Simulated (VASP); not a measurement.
Here is a VASP 6.6.1 calculation.

File INCAR:

```
SYSTEM = Si16C16O
ALGO = Normal ; EDIFF = 1E-6
ENCUT = 520 ; GGA = PE
GGA_COMPAT = .False. ; ISIF = 2
ISMEAR = -1 ; LASPH = .True.
LCHARG = .True. ; LELF = .True.
LREAL = Auto ; LVHAR = .True.
LWAVE = .False. ; NBANDS = 89
NELECT = 136.0 ; NELM = 120
PREC = Accurate ; SIGMA = 0.01
```

KPOINTS

```
Automatic mesh
0
Gamma
  1 1 1
  0.25 0.25 0.25
```

POSCAR

```
Si16C16O
1.0
    6.1879230300      0.0000000600      0.0000000000
   -3.0939615600      5.3588985100      0.0000000000
    0.0000000000      0.0000000000     10.1287833600
Si C O
16 16 1
Direct
    0.3332993609      0.1647075380      0.9444383062
    0.1644318771      0.3348279477      0.4350987521
   -0.0023650360     -0.0021366331      0.6878489501
    0.0013754036      0.0020358661      0.1880054032
    0.3531892567      0.6750280812      0.9348758546
    0.1635017938      0.8334529907      0.4352201882
   -0.0004136436      0.4989934023      0.6779439105
   -0.0024569483      0.4994449877      0.1788137761
    0.8232268444      0.1449495543      0.9348888868
    0.6656768543      0.3344789898      0.4351424888
    0.4995113915     -0.0018888266      0.6871668346
    0.4951734741      0.0015689736      0.1880814242
    0.8235227749      0.6748812174      0.9356971774
    0.6644848184      0.8342718101      0.4368906751
    0.5009970349      0.5006946791      0.6878580331
    0.4959437283      0.4960024836      0.1882577534
    0.3337234772      0.1648146496      0.7513063247
    0.1628897717      0.3358497995      0.2511989752
   -0.0000002304      0.0013596078      0.4994306641
    0.0174908982      0.0082261306      0.0101539342
    0.3206575202      0.6579432274      0.7405995107
    0.1612428313      0.8314632162      0.2512127972
   -0.0009285811      0.5004845669      0.4938807379
   -0.0007170376      0.4985087878     -0.0052622312
    0.8401558270      0.1774461576      0.7405086804
    0.6658047283      0.3348342867      0.2514261496
    0.4976407482      0.0007772064      0.4989187566
    0.4909701373      0.0065412641      0.0089028462
    0.8401298585      0.6585556608      0.7416654827
    0.6631473683      0.8342886046      0.2508660626
    0.4983778742      0.4986231714      0.4993185085
    0.4904755943      0.4810803873      0.0102614496
   -0.3324357431     -0.1695288646      0.8797036804
```

Potentials or basis: VASP PAW PBE potentials, release 64 (Si, C, O).

Launch:

```bash
$ cat potpaw_PBE.64/Si/POTCAR potpaw_PBE.64/C/POTCAR potpaw_PBE.64/O/POTCAR > POTCAR
$ mpirun -np 1 vasp_std > vasp.out
```

(1) Predict the largest force.

## Answers

(1) 0.228 eV/Å.

Caveat: the k points lie up to 0.59 Å⁻¹ apart; the cell carries a net charge on a neutralising background, which shifts energy and pressure.

Run time: the PBE single point behind this (33 atoms in its input) took 5.7 min of wall time on one MPI rank of Intel Xeon 8481C. The host was shared with other jobs, which can slow a run.
